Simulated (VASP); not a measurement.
# CO2 (P1) in VASP: relaxation of cell and atoms with PBE

Aim: the relaxation of cell and atoms of CO2 with PBE.

Everything below comes from runs of VASP 6.6.1. Logs are shortened: lines on timing, memory, paths and dates and some standing lists are left out, and cuts for length are marked.

### 1 The cell of the first run

The typed cell holds 6 atoms: a = 2.333 Å, b = 2.317 Å, c = 10.553 Å, α = 90.10°, β = 90.28°, γ = 91.96°.

### 2 Relaxation of cell and atoms, PBE

The input, INCAR:

```
SYSTEM = CO2
PREC = Accurate ; ENCUT = 600
EDIFF = 1E-6 ; ISMEAR = 0
SIGMA = 0.1 ; LREAL = .FALSE.
LASPH = .TRUE. ; NELM = 80
ALGO = Normal ; ISIF = 3
LWAVE = .FALSE. ; LCHARG = .FALSE.
GGA = PE ; IBRION = 2
NSW = 100 ; EDIFFG = -0.015
```

The input, KPOINTS:

```
Automatic mesh
0
G
  8 8 2
  0 0 0
```

The input, POSCAR:

```
CO2
1.0
    2.3326747749     -0.0397006655     -0.0058268553
   -0.0397006655      2.3165244460     -0.0021153167
   -0.0262412615     -0.0095263357     10.5529209875
C O
2 4
Direct
   -0.0030313406     -0.0520407628      0.0164261227
    0.5219322003      0.4985971150      0.5108786253
    0.9533013090      0.4250510513      0.0576194988
    0.0655046922      0.5190642099      0.5849010222
    0.4072145866      0.0784493027      0.4259765051
    0.5550785527      1.0308790840      0.9041982259
```

Potentials or basis: VASP PAW PBE potentials, release 64 (C, O).

Command:

```console
cat potpaw_PBE.64/C/POTCAR potpaw_PBE.64/O/POTCAR > POTCAR
mpirun -np 1 vasp_std > vasp.out
```

OUTCAR:

```text
SYSTEM = CO2
   PREC = Accurate
   ENCUT = 600
   EDIFF = 1E-6
   ISMEAR = 0
   LREAL = .FALSE.
   LASPH = .TRUE.
   NELM = 80
   ISIF = 3
   GGA = PE
   IBRION = 2
   NSW = 100
   EDIFFG = -0.015

 ion  position               nearest neighbor table
   1  0.997  0.948  0.016-   3 1.19   3 1.29   6 1.58   6 1.77
   2  0.522  0.499  0.511-   4 1.33   5 1.34   4 1.49   5 1.64
   3  0.953  0.425  0.058-   1 1.19   1 1.29
   4  0.066  0.519  0.585-   2 1.33   2 1.49
   5  0.407  0.078  0.426-   2 1.34   2 1.64
   6  0.555  0.031  0.904-   1 1.58   1 1.77

  LATTYP: Found a triclinic cell.
 ALAT       =     2.3168655823
 B/A-ratio  =     1.4431769817
 C/A-ratio  =     4.7571094200
 COS(alpha) =     0.0001047407
 COS(beta)  =     0.2012863601
 COS(gamma) =     0.7167403109

  Lattice vectors:

 A1 = (  -0.0397006655,   2.3165244460,  -0.0021153167)
 A2 = (  -2.3723754404,   2.3562251115,   0.0037115386)
 A3 = (   2.2667328479,   2.2672974448,  10.5449788155)

Analysis of symmetry for initial positions (statically):
=====================================================================
 Subroutine PRICEL returns:
 Original cell was already a primitive cell.

 Routine SETGRP: Setting up the symmetry group for a
 triclinic supercell.

 Subroutine GETGRP returns: Found  1 space group operations
 (whereof  1 operations were pure point group operations)
 out of a pool of  2 trial point group operations.

The static configuration has the point symmetry C_1 .

Analysis of symmetry for dynamics (positions and initial velocities):
=====================================================================
 Subroutine PRICEL returns:
 Original cell was already a primitive cell.

 Routine SETGRP: Setting up the symmetry group for a
 triclinic supercell.

 Subroutine GETGRP returns: Found  1 space group operations
 (whereof  1 operations were pure point group operations)
 out of a pool of  2 trial point group operations.

The dynamic configuration has the point symmetry C_1 .

 Subroutine INISYM returns: Found  1 space group operations
 (whereof  1 operations are pure point group operations),
 and found     1 'primitive' translations

----------------------------------------------------------------------------------------

                                     Primitive cell

  volume of cell :      57.0078

  direct lattice vectors                    reciprocal lattice vectors
     2.332674775 -0.039700666 -0.005826855     0.428820197  0.007350113  0.001072954
    -0.039700666  2.316524446 -0.002115317     0.007350113  0.431807516  0.000408078
    -0.026241262 -0.009526336 10.552920988     0.000238249  0.000090614  0.094761168

  length of vectors
     2.333019867  2.316865582 10.552957913     0.428884526  0.431870260  0.094761511

  position of ions in fractional coordinates (direct lattice)
     0.996968659  0.947959237  0.016426123
     0.521932200  0.498597115  0.510878625
     0.953301309  0.425051051  0.057619499
     0.065504692  0.519064210  0.584901022
     0.407214587  0.078449303  0.425976505
     0.555078553  0.030879084  0.904198226

  ion indices of the primitive-cell ions
   primitive index   ion index
                 1           1
                 2           2
                 3           3
                 4           4
                 5           5
                 6           6

----------------------------------------------------------------------------------------

 KPOINTS: Automatic mesh

Automatic generation of k-mesh.
 Grid dimensions read from file:
 generate k-points for:    8    8    2

 Generating k-lattice:

  Cartesian coordinates                     Fractional coordinates (reciprocal lattice)
     0.053602525  0.000918764  0.000134119     0.125000000 -0.000000000  0.000000000
     0.000918764  0.053975940  0.000051010     0.000000000  0.125000000  0.000000000
     0.000119124  0.000045307  0.047380584    -0.000000000  0.000000000  0.500000000

  Length of vectors
     0.053610566  0.053983783  0.047380755

  Shift w.r.t. Gamma in fractional coordinates (k-lattice)
     0.000000000  0.000000000  0.000000000

 Subroutine IBZKPT returns following result:
 ===========================================

 Found     68 irreducible k-points:

 Following reciprocal coordinates:
            Coordinates               Weight
  0.000000  0.000000  0.000000      1.000000
  0.125000  0.000000  0.000000      2.000000
  0.250000  0.000000  0.000000      2.000000
  0.375000  0.000000  0.000000      2.000000
  0.500000  0.000000  0.000000      1.000000
 -0.000000  0.125000 -0.000000      2.000000
[... 16 lines left out ...]
  0.125000  0.375000  0.000000      2.000000
  0.250000  0.375000 -0.000000      2.000000
 [... further k-points ...]
   k-points           NKPTS =     68   k-points in BZ     NKDIM =     68   number of bands    NBANDS=     20
   number of dos      NEDOS =    301   number of ions     NIONS =      6
   total plane-waves  NPLWV =  33600
   dimension x,y,z NGX =    20 NGY =   20 NGZ =   84
   dimension x,y,z NGXF=    40 NGYF=   40 NGZF=  168
   ions per type =               2   4
   NGX,Y,Z   is equivalent  to a cutoff of  14.25, 14.35, 13.23 a.u.
   NGXF,Y,Z  is equivalent  to a cutoff of  28.50, 28.70, 26.47 a.u.
 SYSTEM =  CO2
   PREC   = accura    normal or accurate (medium, high low for compatibility)
   ISTART =      0    job   : 0-new  1-cont  2-samecut
   ICHARG =      2    charge: 1-file 2-atom 10-const
   ISPIN  =      1    spin polarized calculation?
   LNONCOLLINEAR =      F non collinear calculations
   LSORBIT =      F    spin-orbit coupling
   LASPH  =      T    aspherical Exc in radial PAW
   ENCUT  =  600.0 eV  44.10 Ry    6.64 a.u.   4.66  4.63 21.08*2*pi/ulx,y,z
   NELM   =     80;   NELMIN=  2; NELMDL= -5     # of ELM steps
   EDIFF  = 0.1E-05   stopping-criterion for ELM
   LREAL  =      F    real-space projection
   EDIFFG = -.1E-01   stopping-criterion for IOM
   NSW    =    100    number of steps for IOM
   IBRION =      2    ionic relax: 0-MD 1-quasi-New 2-CG
   NFREE  =      1    steps in history (QN), initial steepest desc. (CG)
   ISIF   =      3    stress and relaxation
   ISYM   =      2    0-nonsym 1-usesym 2-fastsym
   POTIM  = 0.5000    time-step for ionic-motion
   TEBEG  =    0.0;   TEEND  =   0.0 temperature during run
   PSTRESS=    0.0 pullay stress
   NELECT =      32.0000    total number of electrons
   NUPDOWN=      -1.0000    fix difference up-down
   EMIN   =  10.00;   EMAX   =-10.00  energy-range for DOS
   EFERMI =   0.00;   METHOD = LEGACY
   ISMEAR =     0;   SIGMA  =   0.10  broadening in eV -4-tet -1-fermi 0-gaus
   EFERMI_NEDOS =   21; number of points for ismear=-14 and -15
   IALGO  =     38    algorithm
   IMIX   =      4    mixing-type and parameters
     AMIX     =   0.40;   BMIX     =  1.00
     AMIX_MAG =   1.60;   BMIX_MAG =  1.00
  volume/ion in A,a.u.               =       9.50        64.12
  Fermi-wavevector in a.u.,A,eV,Ry     =   1.350455  2.551990 24.813341  1.823729
  Thomas-Fermi vector in A             =   2.477958
   LORBIT       =      0    0 simple, 1 ext, 2 COOP (PROOUT), +10 PAW based schemes
   GGA     = PE    functional components
   LHFCALC =     F    Hartree Fock is set to
   AEXX    =    0.0000 exact exchange contribution
   IVDW    =     0    specifies the selected vdW correction
   LEPSILON=     F    determine dielectric tensor
   LRPA    =     F    only Hartree local field effects (RPA)
 conjugate gradient relaxation of ions
 non-spin polarized calculation
 Gauss-broadening in eV      SIGMA  =   0.10
  energy-cutoff  :      600.00
  volume of cell :       57.01
 maximum number of plane-waves:      1942
   NGX =  9   NGY =  9   NGZ = 43

--------------------------------------- Ionic step        1  -------------------------------------------

 number of electron      32.0000003 magnetization

 Free energy of the ion-electron system (eV)
  ---------------------------------------------------
  ext. energy  EPLUGINS =         0.00000000
  ---------------------------------------------------
  free energy    TOTEN  =       -37.18328772 eV

  energy without entropy =      -37.18256605  energy(sigma->0) =      -37.18292688

------------------------ aborting loop because EDIFF is reached ----------------------------------------

  FORCE on cell =-STRESS in cart. coord.  units (eV):
  Direction    XX          YY          ZZ          XY          YZ          ZX
  --------------------------------------------------------------------------------------
  -------------------------------------------------------------------------------------
  Total        4.0809519     16.2780755      1.3270759      0.1974962      7.6850350     -4.6364573
  in kB      114.6933066    457.4879484     37.2968665      5.5505424    215.9844309   -130.3055339
  external PRESSURE =     203.1593738 kB  Pullay stress =       0.0000000 kB
[... 101 lines left out ...]
  FREE ENERGIE OF THE ION-ELECTRON SYSTEM (eV)
  ---------------------------------------------------
  free  energy   TOTEN  =       -37.5424063309 eV

  energy  without entropy=      -37.5326475495  energy(sigma->0) =      -37.53752694

 E-fermi :   2.3085     XC(G=0):  -9.9699

 val. band max:        1.7720813451   @ k =  -0.0000   0.5000  -0.0000
 cond. band min:       5.6384507417   @ k =   0.0000   0.0000   0.0000
 fundamental gap:      3.8663693966
 Fermi energy:         2.3085448199

 k-point     1 :       0.0000    0.0000    0.0000
  band No.  band energies     occupation
      1     -23.5144      2.00000
      2     -23.5004      2.00000
      3     -18.3700      2.00000
      4     -18.3339      2.00000
      5      -5.3643      2.00000
      6      -5.3481      2.00000
[... 541 lines left out ...]
     19      10.7210      0.00000
     20      11.1372      0.00000

 [... further k-points ...]

[... ionic steps 4 to 67 ...]

--------------------------------------- Ionic step       68  -------------------------------------------

 number of electron      32.0000012 magnetization

------------------------ aborting loop because EDIFF is reached ----------------------------------------
[... 75 lines left out ...]
--------------------------------------- Ionic step       70  -------------------------------------------

 number of electron      32.0000012 magnetization

 Free energy of the ion-electron system (eV)
  ---------------------------------------------------
  ext. energy  EPLUGINS =         0.00000000
  ---------------------------------------------------
  free energy    TOTEN  =       -42.10447741 eV

  energy without entropy =      -42.10447741  energy(sigma->0) =      -42.10447741

 E-fermi :   2.6709     XC(G=0): -10.2381

 val. band max:        2.1283801810   @ k =  -0.0000   0.5000  -0.0000
 cond. band min:       5.9997826864   @ k =   0.0000   0.0000   0.0000
 fundamental gap:      3.8714025054
 Fermi energy:         2.6708648203

 k-point     1 :       0.0000    0.0000    0.0000
  band No.  band energies     occupation
      1     -23.1715      2.00000
      2     -23.1565      2.00000
      3     -18.0166      2.00000
      4     -17.9629      2.00000
      5      -5.0054      2.00000
      6      -5.0032      2.00000
[... 541 lines left out ...]
     19      11.1486      0.00000
     20      11.6342      0.00000

 [... further k-points ...]

------------------------ aborting loop because EDIFF is reached ----------------------------------------

  FORCE on cell =-STRESS in cart. coord.  units (eV):
  Direction    XX          YY          ZZ          XY          YZ          ZX
  --------------------------------------------------------------------------------------
  -------------------------------------------------------------------------------------
  Total        0.0001081     -0.0123932     -0.0081709      0.0099180     -0.0070616     -0.0032569
  in kB        0.0033123     -0.3797042     -0.2503405      0.3038692     -0.2163553     -0.0997842
  external PRESSURE =      -0.2089108 kB  Pullay stress =       0.0000000 kB
[... 21 lines left out ...]
  FREE ENERGIE OF THE ION-ELECTRON SYSTEM (eV)
  ---------------------------------------------------
  free  energy   TOTEN  =       -42.1044774099 eV

  energy  without entropy=      -42.1044774099  energy(sigma->0) =      -42.10447741

 reached required accuracy - stopping structural energy minimisation
```

Wall time 19 min (1 thread of Intel Xeon 6975P-C (Granite Rapids), shared host); peak memory 0.22 GiB.

What came out:

- Free energy: -42.1045 eV
- Relaxed volume: 8.72 Å³/atom
- Relaxed cell: a = 2.338 Å, b = 2.338 Å, c = 9.570 Å, α = 90.23°, β = 89.70°, γ = 90.02°
- Space group after relaxing (to 0.1 Å): P2_1/m (No. 11)
- Pressure after relaxing: 0.0 GPa
- Largest force after relaxing: 0.008 eV/Å
- Band gap on the k mesh: 3.87 eV (least direct gap 4.28 eV)

Forces in eV/Å, atoms in the order of the input:
```
C   -0.001 -0.002  0.001
C    0.000 -0.004 -0.005
O   -0.001  0.000 -0.002
O    0.005  0.002 -0.002
O   -0.004 -0.003  0.004
O    0.001  0.006  0.006
```

Final structure:
```yaml
crystal:
  lattice:
    - [2.33761, -0.00141, 0.00724]
    - [0.00076, 2.33767, -0.00811]
    - [0.01992, -0.00525, 9.56964]
  atoms:
    - { symbol: C, position: [0.00438, 0.97176, 0.99915] }
    - { symbol: C, position: [0.49563, 0.52836, 0.50086] }
    - { symbol: O, position: [0.00252, 0.47321, 0.08561] }
    - { symbol: O, position: [0.99377, 0.52961, 0.58730] }
    - { symbol: O, position: [0.49760, 0.02685, 0.41439] }
    - { symbol: O, position: [0.50609, 0.97020, 0.91269] }
```
